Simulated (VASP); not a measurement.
A run of VASP 6.6.1 is set up as follows.

INCAR

```
SYSTEM = AlAg
PREC = Accurate
ENCUT = 400
EDIFF = 1E-6
ISMEAR = 0
SIGMA = 0.15
LREAL = .False.
LASPH = .True.
NELM = 120
ALGO = Normal
ISIF = 2
LWAVE = .False.
LCHARG = .False.
GGA = PS
NBANDS = 38
GGA_COMPAT = .False.
```

Contents of KPOINTS:

```
regular mesh
0
Gamma
  1 1 2
  0 0 0
```

The input POSCAR:

```
AlAg
1.0
    5.8527740000      0.0000000000      0.0000000000
   -2.9263870000      5.0686509666      0.0000000000
    0.0000000000      0.0000000000      4.4276040000
Al Ag
4 4
Direct
   -0.0057980153     -0.0040375635      0.5169737402
    0.0071648726      0.5048694449      0.4975266532
    0.5208509371      0.0259049204      0.4722664900
    0.5057936764      0.5184430763      0.5029239291
    0.3274453460      0.1647282493     -0.0195369776
    0.3212082599      0.6517901946     -0.0076673524
    0.8246591779      0.1617598066      0.0236364860
    0.8530146908      0.6770868664      0.0061464395
```

Potentials or basis: VASP PAW PBE potentials, release 64 (Al, Ag).

Command:

```sh
$ cat potpaw_PBE.64/Al/POTCAR potpaw_PBE.64/Ag/POTCAR > POTCAR
$ mpirun -np 1 vasp_std > vasp.out
```

Question: Estimate the pressure.

Answer: -1.6 GPa.

Question: Predict the largest force.

Answer: 1.181 eV/Å.

Stress tensor (GPa, compression positive):
```
 10.32   0.35  -0.41
  0.35  10.20  -0.33
 -0.41  -0.33 -25.31
```

Caveat: the k points lie up to 1.24 Å⁻¹ apart; the PAW data sets were made with another functional, which shifts forces and pressure a little.

Time and hardware: the PBEsol single point behind this (8 atoms in its input) took 8.1 s (wall time) on one MPI rank of AMD EPYC 9R45 (Zen 5). The host was shared with other jobs, which can slow a run.
